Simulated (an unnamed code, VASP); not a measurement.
SnO: VASP beside the unnamed code

```
CELL_PARAMETERS angstrom
3.85203 0.00000 0.00000
0.00000 3.85203 0.00000
0.00000 0.00000 4.89964
ATOMIC_POSITIONS crystal
Sn 0.00000 0.50000 0.23850
Sn 0.50000 0.00000 0.76150
O 0.00000 0.00000 0.00000
O 0.50000 0.50000 0.00000
```

Change from the starting cell: volume scaled by 1.04, crystal datasets.

Alike in both runs: task electric field gradients; functional PBE; k mesh 8 × 8 × 6; occupations fermi-dirac, width 0.01 eV; no spin polarisation.

|  | VASP | unnamed code |
| --- | --- | --- |
| version | VASP 6.6.1 | unnamed code |
| potentials or method | VASP PAW PBE potentials, release 64 (Sn_d, O), cutoff 520 eV | all-electron PAW with datasets made for the crystal, scalar-relativistic |

VASP gave:

```
pressure (GPa)                                                : 0.7
traceless stress, the component that is largest in VASP (GPa) : -0.23
rms of the force components (eV/Å)                            : 0.042
size of Vzz on the site where it differs most (V/Å²)          : 160.2
```

Q: Estimate the unnamed code's values.

A: Pressure (GPa): 0.4; traceless stress, the component that is largest in VASP (GPa): -0.25; rms of the force components (eV/Å): 0.075; size of Vzz on the site where it differs most (V/Å²): 167.1.

Atom by atom the forces differ by 0.033 eV/Å (rms over components). The unnamed code ran all-electron here, and VASP with PAW potentials.

Time and hardware:

|  | VASP | unnamed code |
| --- | --- | --- |
| wall time | not given | 21 s |
| run on | 1 core | 1 thread |
| processor | AMD EPYC 7R43 (Zen 3) | Intel Xeon at 2.7 GHz |
| launch command | `mpirun -np 1 vasp_std > vasp.out` | `dft run input.yaml --threads 1 --pin off --max-ram 4096MiB --backend cpu --events-out ev --progress --plain --runs-dir out` |

Each run was timed once on a shared host, so it is rough. A run may also have computed things that aren't shown. The unnamed code was a development build.
